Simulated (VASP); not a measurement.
# GaN (F-43m) in VASP: single point with r2SCAN

Aim: the single point of GaN with r2SCAN.

All numbers are computed with VASP 6.6.1; they aren't measurements. Logs are shortened: lines on timing, memory, paths and dates and some standing lists are left out, and cuts for length are marked.

### 1 The cell of the first run

It takes space group F-43m (No. 216, cubic). The conventional cell has a = 4.498 Å, b = 4.498 Å, c = 4.498 Å, α = 90.00°, β = 90.00°, γ = 90.00°. Within 2.6 Å of Ga (site symmetry -43m) lie 4 N at 1.95 Å. N (site symmetry -43m) has 4 Ga at 1.95 Å within 2.6 Å.

### 2 Single point, r2SCAN

The input, POSCAR:

```
GaN
1.0
    0.0000000000      2.2491817703      2.2491817703
    2.2491817703      0.0000000000      2.2491817703
    2.2491817703      2.2491817703      0.0000000000
Ga N
1 1
Direct
    0.0000000000      0.0000000000      0.0000000000
    0.2500000000      0.2500000000      0.2500000000
```

The input, INCAR.step1:

```
PREC = Accurate
ENCUT = 660
ISMEAR = 0
SIGMA = 0.02
LREAL = False
LASPH = True
NELM = 120
NBANDS = 16
GGA = PE
ALGO = Normal
EDIFF = 1E-5
LWAVE = True
LCHARG = False
GGA_COMPAT = False
```

The input, INCAR.step2:

```
PREC = Accurate
ENCUT = 660
EDIFF = 1E-6
ISMEAR = 0
SIGMA = 0.02
LREAL = False
LASPH = True
NELM = 120
ALGO = Normal
ISIF = 2
LWAVE = False
LCHARG = False
METAGGA = R2SCAN
LMIXTAU = True
NBANDS = 16
ISTART = 1
GGA_COMPAT = False
```

The input, KPOINTS:

```
Automatic mesh
0
Gamma
  10 10 10
```

Potentials or basis: VASP PAW PBE potentials, release 64 (Ga_d, N).

Started as:

```bash
cat potpaw_PBE.64/Ga_d/POTCAR potpaw_PBE.64/N/POTCAR > POTCAR
cp INCAR.step1 INCAR
mpirun -np 1 vasp_std > vasp.out
cp INCAR.step2 INCAR
mpirun -np 1 vasp_std > vasp.out
```

OUTCAR:

```text
PREC = Accurate
   ENCUT = 660
   EDIFF = 1E-6
   ISMEAR = 0
   LREAL = False
   LASPH = True
   NELM = 120
   ISIF = 2
   METAGGA = R2SCAN
   ISTART = 1

 ion  position               nearest neighbor table
   1  0.000  0.000  0.000-   2 1.95   2 1.95   2 1.95   2 1.95
   2  0.250  0.250  0.250-   1 1.95   1 1.95   1 1.95   1 1.95

  LATTYP: Found a face centered cubic cell.
 ALAT       =     4.4983635406

  Lattice vectors:

 A1 = (   0.0000000000,   2.2491817703,   2.2491817703)
 A2 = (   2.2491817703,   0.0000000000,   2.2491817703)
 A3 = (   2.2491817703,   2.2491817703,   0.0000000000)

Analysis of symmetry for initial positions (statically):
=====================================================================
 Subroutine PRICEL returns:
 Original cell was already a primitive cell.

 Routine SETGRP: Setting up the symmetry group for a
 face centered cubic supercell.

 Subroutine GETGRP returns: Found 24 space group operations
 (whereof 24 operations were pure point group operations)
 out of a pool of 48 trial point group operations.

The static configuration has the point symmetry T_d .

Analysis of symmetry for dynamics (positions and initial velocities):
=====================================================================
 Subroutine PRICEL returns:
 Original cell was already a primitive cell.

 Routine SETGRP: Setting up the symmetry group for a
 face centered cubic supercell.

 Subroutine GETGRP returns: Found 24 space group operations
 (whereof 24 operations were pure point group operations)
 out of a pool of 48 trial point group operations.

The dynamic configuration has the point symmetry T_d .

 Subroutine INISYM returns: Found 24 space group operations
 (whereof 24 operations are pure point group operations),
 and found     1 'primitive' translations

----------------------------------------------------------------------------------------

                                     Primitive cell

  volume of cell :      22.7564

  direct lattice vectors                    reciprocal lattice vectors
     0.000000000  2.249181770  2.249181770    -0.222303064  0.222303064  0.222303064
     2.249181770  0.000000000  2.249181770     0.222303064 -0.222303064  0.222303064
     2.249181770  2.249181770  0.000000000     0.222303064  0.222303064 -0.222303064

  length of vectors
     3.180823364  3.180823364  3.180823364     0.385040202  0.385040202  0.385040202

  position of ions in fractional coordinates (direct lattice)
     0.000000000  0.000000000  0.000000000
     0.250000000  0.250000000  0.250000000
[... 77 lines left out ...]
   EDIFF  = 0.1E-05   stopping-criterion for ELM
   LREAL  =      F    real-space projection
   EDIFFG = 0.1E-04   stopping-criterion for IOM
   NSW    =      0    number of steps for IOM
   IBRION =     -1    ionic relax: 0-MD 1-quasi-New 2-CG
   NFREE  =      0    steps in history (QN), initial steepest desc. (CG)
   ISIF   =      2    stress and relaxation
   ISYM   =      2    0-nonsym 1-usesym 2-fastsym
   POTIM  = 0.5000    time-step for ionic-motion
   TEBEG  =    0.0;   TEEND  =   0.0 temperature during run
   PSTRESS=    0.0 pullay stress
   NELECT =      18.0000    total number of electrons
   NUPDOWN=      -1.0000    fix difference up-down
   EMIN   =  10.00;   EMAX   =-10.00  energy-range for DOS
   EFERMI =   0.00;   METHOD = LEGACY
   ISMEAR =     0;   SIGMA  =   0.02  broadening in eV -4-tet -1-fermi 0-gaus
   EFERMI_NEDOS =   21; number of points for ismear=-14 and -15
   IALGO  =     38    algorithm
   IMIX   =      4    mixing-type and parameters
     AMIX     =   0.40;   BMIX     =  1.00
     AMIX_MAG =   1.60;   BMIX_MAG =  1.00
  volume/ion in A,a.u.               =      11.38        76.78
  Fermi-wavevector in a.u.,A,eV,Ry     =   1.514018  2.861080 31.187972  2.292251
  Thomas-Fermi vector in A             =   2.623732
   LORBIT       =      0    0 simple, 1 ext, 2 COOP (PROOUT), +10 PAW based schemes
   METAGGA = R2SCAN    functional components
   LHFCALC =     F    Hartree Fock is set to
   AEXX    =    0.0000 exact exchange contribution
   IVDW    =     0    specifies the selected vdW correction
   LEPSILON=     F    determine dielectric tensor
   LRPA    =     F    only Hartree local field effects (RPA)
 non-spin polarized calculation
 Gauss-broadening in eV      SIGMA  =   0.02
  energy-cutoff  :      660.00
  volume of cell :       22.76
 maximum number of plane-waves:       895
   NGX = 13   NGY = 13   NGZ = 13

 number of electron      18.0000005 magnetization

 Free energy of the ion-electron system (eV)
  ---------------------------------------------------
  ext. energy  EPLUGINS =         0.00000000
  ---------------------------------------------------
  free energy    TOTEN  =       -21.89754399 eV

  energy without entropy =      -21.89754399  energy(sigma->0) =      -21.89754399

 E-fermi :   5.2470     XC(G=0): -12.6679

 val. band max:        5.0782678577   @ k =   0.0000   0.0000   0.0000
 cond. band min:       7.2363194333   @ k =   0.0000   0.0000   0.0000
 fundamental gap:      2.1580515755
 Fermi energy:         5.2469736796

 k-point     1 :       0.0000    0.0000    0.0000
  band No.  band energies     occupation
      1     -11.7018      2.00000
      2      -8.7580      2.00000
      3      -8.7580      2.00000
      4      -8.7580      2.00000
      5      -8.4010      2.00000
      6      -8.4010      2.00000
[... 433 lines left out ...]
      3      -8.5187      2.00000
      4      -8.5155      2.00000
      5      -8.3383      2.00000
      6      -7.5819      2.00000
[... 8 lines left out ...]
     15      28.4503      0.00000
     16      28.5331      0.00000

 [... further k-points ...]

------------------------ aborting loop because EDIFF is reached ----------------------------------------

  FORCE on cell =-STRESS in cart. coord.  units (eV):
  Direction    XX          YY          ZZ          XY          YZ          ZX
  --------------------------------------------------------------------------------------
  -------------------------------------------------------------------------------------
  Total        0.1692998      0.1692998      0.1692998     -0.0000000     -0.0000000      0.0000000
  in kB       11.9196469     11.9196469     11.9196469     -0.0000000     -0.0000000      0.0000000
  external PRESSURE =      11.9196469 kB  Pullay stress =       0.0000000 kB

 VOLUME and BASIS-vectors are now :
 -----------------------------------------------------------------------------
  energy-cutoff  :      660.00
  volume of cell :       22.76
      direct lattice vectors                 reciprocal lattice vectors
     0.000000000  2.249181770  2.249181770    -0.222303064  0.222303064  0.222303064
     2.249181770  0.000000000  2.249181770     0.222303064 -0.222303064  0.222303064
     2.249181770  2.249181770  0.000000000     0.222303064  0.222303064 -0.222303064

 POSITION                                       TOTAL-FORCE (eV/Angst)
 -----------------------------------------------------------------------------------
      0.00000      0.00000      0.00000        -0.000000      0.000000      0.000000
      1.12459      1.12459      1.12459         0.000000     -0.000000     -0.000000
 -----------------------------------------------------------------------------------
    total drift:                               -0.000002     -0.000002     -0.000001

  FREE ENERGIE OF THE ION-ELECTRON SYSTEM (eV)
  ---------------------------------------------------
  free  energy   TOTEN  =       -21.8975439883 eV

  energy  without entropy=      -21.8975439883  energy(sigma->0) =      -21.89754399
```

OUTCAR.step1:

```text
PREC = Accurate
   ENCUT = 660
   ISMEAR = 0
   LREAL = False
   LASPH = True
[... 677 lines left out ...]
      0.00000      0.00000      0.00000        -0.000000     -0.000000     -0.000000
      1.12459      1.12459      1.12459         0.000000      0.000000      0.000000
 -----------------------------------------------------------------------------------
    total drift:                                0.000000      0.000000      0.000000

  FREE ENERGIE OF THE ION-ELECTRON SYSTEM (eV)
  ---------------------------------------------------
  free  energy   TOTEN  =       -12.1421339312 eV

  energy  without entropy=      -12.1421339312  energy(sigma->0) =      -12.14213393
```

OSZICAR.step1:

```text
N       E                     dE             d eps       ncg     rms          rms(c)
DAV:   1     0.937717800378E+02    0.93772E+02   -0.10611E+04  1680   0.231E+03
DAV:   2    -0.697097304931E+01   -0.10074E+03   -0.93114E+02  1688   0.371E+02
DAV:   3    -0.140661328963E+02   -0.70952E+01   -0.70589E+01  1824   0.835E+01
DAV:   4    -0.141522440720E+02   -0.86111E-01   -0.86101E-01  1832   0.101E+01
DAV:   5    -0.141534936175E+02   -0.12495E-02   -0.12495E-02  1888   0.109E+00    0.773E+00
DAV:   6    -0.121408551321E+02    0.20126E+01   -0.49333E+00  2336   0.407E+01    0.268E+00
DAV:   7    -0.121489446170E+02   -0.80895E-02   -0.31945E-01  1616   0.649E+00    0.173E+00
DAV:   8    -0.121453265796E+02    0.36180E-02   -0.54394E-02  1816   0.335E+00    0.698E-01
DAV:   9    -0.121418958715E+02    0.34307E-02   -0.12920E-02  2280   0.274E+00    0.188E-01
DAV:  10    -0.121422183242E+02   -0.32245E-03   -0.13979E-03  1808   0.579E-01    0.803E-02
DAV:  11    -0.121421280074E+02    0.90317E-04   -0.30009E-04  2264   0.287E-01    0.126E-02
DAV:  12    -0.121421339312E+02   -0.59238E-05   -0.31206E-05  1696   0.689E-02
   1 F= -.12142134E+02 E0= -.12142134E+02  d E =-.436122E-42
```

Run time: 58 s. Hardware: 1 thread of Intel Xeon (Emerald Rapids), shared host; peak memory 0.18 GiB.

Results:

```yaml
Free_energy: -21.8975 eV
Pressure: 1.2 GPa
Band_gap_on_the_k_mesh: 2.16 eV
```

Caveat: the PAW data sets were made with another functional, which shifts forces and pressure a little.
